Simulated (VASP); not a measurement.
Runs of VASP 6.6.1 on Nb. The structure is that of space group I4/mmm (No. 139), or close to it. The cells are those of the table. 

| cell | gap on the mesh (eV) | pressure (GPa) |
| --- | --- | --- |
| a = 2.914, b = 2.914, c = 3.249 Å, angles 56.1, 56.1, 67.8°, 1 atom | none | (a) |
| a = 2.955, b = 2.955, c = 3.075 Å, angles 58.6, 58.6, 62.7°, 1 atom | none | -3.5 |
| a = 3.263, b = 3.263, c = 2.665 Å, angles 65.9, 65.9, 48.2°, 1 atom | none | (b) |
| a = 3.109, b = 3.109, c = 2.815 Å, angles 63.1, 63.1, 53.8°, 1 atom | none | -5.0 |
| a = 3.178, b = 3.178, c = 2.741 Å, angles 64.5, 64.5, 51.1°, 1 atom | none | -5.0 |
| a = 3.046, b = 3.046, c = 2.898 Å, angles 61.6, 61.6, 56.8°, 1 atom | none | -3.6 |
| a = 2.930, b = 2.930, c = 3.158 Å, angles 57.4, 57.4, 65.2°, 1 atom | none | -5.5 |

Alike in all rows: task single point; level r2SCAN; potentials or basis VASP PAW PBE potentials, release 64 (Nb_sv); no spin polarisation; k mesh 22 × 22 × 22; cutoff (eV) 520; smearing gaussian 0.15 eV.

Task: Estimate the missing entries.

Result: (a) -7.3; (b) -3.3.

Caveats: the PAW data sets were made with another functional, which shifts forces and pressure a little; the stress differs along the axes, from -14 to -4 GPa (at least some runs); the stress differs along the axes, from -15 to 2 GPa (at least some runs); the stress differs along the axes, from -15 to 3 GPa (at least some runs); the stress differs along the axes, from -8 to 1 GPa (at least some runs); the cell stands under tension (at least some runs); the stress differs along the axes, from -9 to 6 GPa (at least some runs).

A k mesh can miss the band edges, and the runs leave out spin-orbit coupling on Nb.

A gap of «none» marks levels without a gap at the run's occupations.

Cost: 7 timed runs behind this (r2SCAN single point) took 7.3 to 15 min of wall time each (median 11 min), on one MPI rank of Intel Xeon 6975P-C (Granite Rapids) or Intel Xeon 8259CL. Launch command: `mpirun -np 1 vasp_std > vasp.out`. The hosts were shared with other jobs, which can slow a run.
